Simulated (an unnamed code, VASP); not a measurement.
**GdMn in VASP and in the unnamed code**

Contents of INCAR:

```
SYSTEM = GdMn
PREC = Accurate ; ENCUT = 520
EDIFF = 1E-6 ; ISMEAR = 0
SIGMA = 0.05 ; LREAL = .FALSE.
LASPH = .TRUE. ; NELM = 150
ALGO = Normal ; ISIF = 2
LWAVE = .FALSE. ; LCHARG = .TRUE.
ISPIN = 2 ; MAGMOM = 8.09 -3.72
LORBIT = 11 ; LMAXMIX = 6
LDAU = .TRUE. ; LDAUTYPE = 2
LDAUL = 3 -1 ; LDAUU = 6 0
LDAUJ = 0 0 ; LDAUPRINT = 1
GGA = PE ; LELF = .TRUE.
LVHAR = .TRUE. ; NBANDS = 26
```

File KPOINTS:

```
Automatic mesh
0
G
  8 8 8
  0 0 0
```

File POSCAR:

```
GdMn
1.0
    3.5142266204      0.0000000000      0.0000000000
    0.0000000000      3.5142266204      0.0000000000
    0.0000000000      0.0000000000      3.5142266204
Gd Mn
1 1
Direct
    0.0000000000      0.0000000000      0.0000000000
    0.5000000000      0.5000000000      0.5000000000
```

Input for the unnamed code:

```yaml
crystal:
  lattice:
    - [3.5142266204, 0.0, 0.0]
    - [0.0, 3.5142266204, 0.0]
    - [0.0, 0.0, 3.5142266204]
  atoms:
    - { symbol: Gd, position: [0.0, 0.0, 0.0], spin: 8.1 }
    - { symbol: Mn, position: [0.5, 0.5, 0.5], spin: -3.81 }
basis:
  ecutwfc: 420
  ecutrho_ratio: 4
kpoints:
  mp_grid: { grid: [8, 8, 8] }
hamiltonian:
  xc: pbe
  hubbard:
    sites:
      - { species: Gd, l: f, u_eff: 6.0, starting_ns: start.occupation_matrices }
    ns_hold: { iters: 6 }
scf:
  occupations: { method: gaussian, width: 0.05 }
  lower_state_search: "off"
output:
  forces: true
  stress: true
  eigenvalues: true
  populations: true
  hubbard: { sites: [{ species: Gd, l: f }] }
magnetization:
  spin_polarized: true
```

Alike in both runs: task single point; functional PBE; k mesh 8 × 8 × 8; occupations gaussian, width 0.05 eV; collinear spin; Hubbard terms Gd f U = 6.0 eV.

|  | VASP | unnamed code |
| --- | --- | --- |
| version | VASP 6.6.1 | unnamed code |
| potentials or method | VASP PAW PBE potentials, release 64 (Gd, Mn_pv) | scalar-relativistic, plane waves, PAW |
| plane-wave cutoff (eV) | 520 | 420 |
| valence electrons in the cell | 31 | 33 |

|  | VASP | unnamed code | unnamed code less VASP |
| --- | --- | --- | --- |
| gap on the k mesh at the Fermi level (eV) | none | none | - |
| pressure (GPa) | 1.6 | 1.5 | -0.14 |
| net moment per atom (μB) | 2.18 | 2.18 | +0.001 |
| size of the moment on the site where the two differ most (μB) | 7.13 | 7.35 | +0.223 |

Site moments also hang on the region over which each program counts them. The programs project onto different local orbitals, so the same U acts differently, and such runs can settle in different states. A gap of «none» marks a metal or a gap that the smearing closes. VASP's potentials hold 31 valence electrons a cell and the unnamed code's 33, so a difference there can come from the potentials and not from the codes. The unnamed code's warnings: filled band counts differ across k points.

Spin-orbit coupling is off throughout.

How long it took:

- unnamed code: 4.5 s of wall time on 2 threads of an Arm Neoverse V2, started by `dft run input.yaml --threads 2 --pin off --max-ram 2662MiB --backend cpu --events-out ev --progress --plain --runs-dir out`.

Each run was timed once on a host shared with other jobs, which can slow it. A run may also have computed things that aren't shown. The unnamed code was a development build. These times show the scale of the cost.
